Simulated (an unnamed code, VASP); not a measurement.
## Two plane-wave programs on Ag

INCAR

```
SYSTEM = Ag
PREC = Accurate
ENCUT = 520
EDIFF = 1E-6
ISMEAR = 0
SIGMA = 0.15
LREAL = .False.
LASPH = .True.
NELM = 60
ALGO = Fast
ISIF = 2
LWAVE = .False.
LCHARG = .True.
GGA = PS
LELF = .True.
LVHAR = .True.
NBANDS = 12
```

KPOINTS

```
Automatic mesh
0
Gamma
  26 26 26
  0 0 0
```

File POSCAR:

```
Ag
1.0
   -1.6528712605      1.6528712605      1.6125573273
    1.6528712605     -1.6528712605      1.6125573273
    1.6528712605      1.6528712605     -1.6125573273
Ag
1
Direct
    0.0000000000      0.0000000000      0.0000000000
```

Input for the unnamed code:

```yaml
crystal:
  lattice:
    - [-1.6528712605, 1.6528712605, 1.6125573273]
    - [1.6528712605, -1.6528712605, 1.6125573273]
    - [1.6528712605, 1.6528712605, -1.6125573273]
  atoms:
    - { symbol: Ag, position: [0.0, 0.0, 0.0] }
basis:
  ecutwfc: 420
kpoints:
  mp_grid: { grid: [26, 26, 26] }
hamiltonian:
  xc: pbesol
scf:
  occupations: { method: gaussian, width: 0.15 }
output:
  forces: true
  stress: true
  eigenvalues: true
```

Change from the starting cell: strain +0.025 along x and y, +0.000 along z, atoms carried along.

Alike in both runs: task single point; functional PBEsol; k mesh 26 × 26 × 26; occupations gaussian, width 0.15 eV; no spin polarisation.

|  | VASP | unnamed code |
| --- | --- | --- |
| version | VASP 6.6.1 | unnamed code |
| potentials or method | VASP PAW PBE potentials, release 64 (Ag) | scalar-relativistic, plane waves, PAW |
| plane-wave cutoff (eV) | 520 | 420 |
| valence electrons in the cell | 11 | 19 |

```csv
,VASP,unnamed code,unnamed code less VASP
gap on the k mesh at the Fermi level (eV),none,none,-
pressure (GPa),-5.0,-4.9,+0.07
"traceless stress, the component that is largest in VASP (GPa)",-0.29,-0.30,-0.002
```

VASP's potentials were made for PBE, not for PBEsol. A gap of «none» marks a metal or a gap that the smearing closes. The functional is the same, so the differences come from potentials, cutoffs and numerics. VASP's potentials hold 11 valence electrons a cell and the unnamed code's 19, so a difference there can come from the potentials and not from the codes.

Time and hardware:

|  | unnamed code | VASP |
| --- | --- | --- |
| wall time | 4 s | not given |
| run on | 2 threads | 1 core |
| processor | Intel Xeon 6975P-C (Granite Rapids) | Intel Xeon 6975P-C (Granite Rapids) |
| launch command | `dft run input.yaml --threads 2 --pin off --max-ram 5120MiB --backend cpu --events-out ev --progress --plain --runs-dir out` | `mpirun -np 1 vasp_std > vasp.out` |

Each run was timed once on a host shared with other jobs, which can slow it. A run may also have computed things that aren't shown. The unnamed code was a development build. These times show the scale of the cost.
